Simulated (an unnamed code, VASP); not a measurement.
# PbO in VASP and in the unnamed code

POSCAR

```
PbO
1.0
    3.9875573859      0.0000000000      0.0000000000
    0.0000000000      3.9875573859      0.0000000000
    0.0000000000      0.0000000000      5.3455961269
Pb O
2 2
Direct
    0.5000000000      0.0000000000      0.2222475185
    0.0000000000      0.5000000000      0.7777524815
    0.0000000000      0.0000000000      0.0374139750
    0.5000000000      0.5000000000      0.0000000000
```

The input INCAR.step1:

```
SYSTEM = PbO
  PREC = Accurate
  ENCUT = 520
  ISMEAR = 0
  SIGMA = 0.05
  LREAL = .False.
  LASPH = .True.
  NELM = 100
  NBANDS = 28
  GGA = PE
  ALGO = Normal
  EDIFF = 1E-4
  LWAVE = .True.
  LCHARG = .False.
```

INCAR.step2

```
SYSTEM = PbO
  PREC = Accurate
  ENCUT = 520
  EDIFF = 1E-6
  ISMEAR = 0
  SIGMA = 0.05
  LREAL = .False.
  LASPH = .True.
  NELM = 100
  ALGO = Normal
  ISIF = 2
  LWAVE = .False.
  LCHARG = .False.
  METAGGA = R2SCAN
  LMIXTAU = .True.
  NBANDS = 28
  ISTART = 1
```

KPOINTS

```
Automatic mesh
0
Gamma
  6 6 4
  0 0 0
```

Input for the unnamed code:

```yaml
crystal:
  lattice:
    - [3.9875573859, 0.0, 0.0]
    - [0.0, 3.9875573859, 0.0]
    - [0.0, 0.0, 5.3455961269]
  atoms:
    - { symbol: Pb, position: [0.5, 0.0, 0.2222475185] }
    - { symbol: Pb, position: [0.0, 0.5, 0.7777524815] }
    - { symbol: O, position: [0.0, 0.0, 0.037413975] }
    - { symbol: O, position: [0.5, 0.5, 0.0] }
basis:
  ecutwfc: 500
  ecutrho_ratio: 4
kpoints:
  mp_grid: { grid: [6, 6, 4] }
hamiltonian:
  xc: r2scan
scf:
  occupations: { method: gaussian, width: 0.05 }
output:
  forces: true
  stress: true
  eigenvalues: true
  write_density: true
  write_potential: true
  elf: true
  volumetric_format: npy
```

Alike in both runs: task single point; functional r2SCAN; k mesh 6 × 6 × 4; occupations gaussian, width 0.05 eV; no spin polarisation.

|  | VASP | unnamed code |
| --- | --- | --- |
| version | VASP 6.6.1 | unnamed code |
| potentials or method | VASP PAW PBE potentials, release 64 (Pb_d, O) | scalar-relativistic, plane waves, PAW |
| plane-wave cutoff (eV) | 520 | 500 |
| valence electrons in the cell | 40 | 40 |

```csv
,VASP,unnamed code,unnamed code less VASP
gap on the k mesh at the Fermi level (eV),1.76,1.76,0.000
least direct gap on the mesh (eV),2.54,2.57,+0.025
pressure (GPa),1.0,0.5,-0.46
"traceless stress, the component that is largest in VASP (GPa)",3.37,3.18,-0.187
rms of the force components (eV/Å),0.613,0.600,-0.0132
```

VASP's potentials were made for PBE, not for r2SCAN. Atom by atom the forces differ by 0.044 eV/Å (rms over components).

Spin-orbit coupling is off throughout.

Run times:

|  | VASP | unnamed code |
| --- | --- | --- |
| wall time | not given | 5.9 s |
| run on | 1 core | 4 threads |
| processor | Intel Xeon 8259CL | Arm Neoverse V2 |
| launch command | `mpirun -np 1 vasp_std > vasp.out` | `dft run input.yaml --threads 4 --pin off --max-ram 7168MiB --backend cpu --events-out ev --progress --plain --runs-dir out` |

Each time is that of a single run on a host shared with other jobs, which can slow it. A run may also have computed things that aren't shown. The unnamed code was a development build. These times show the scale of the cost.
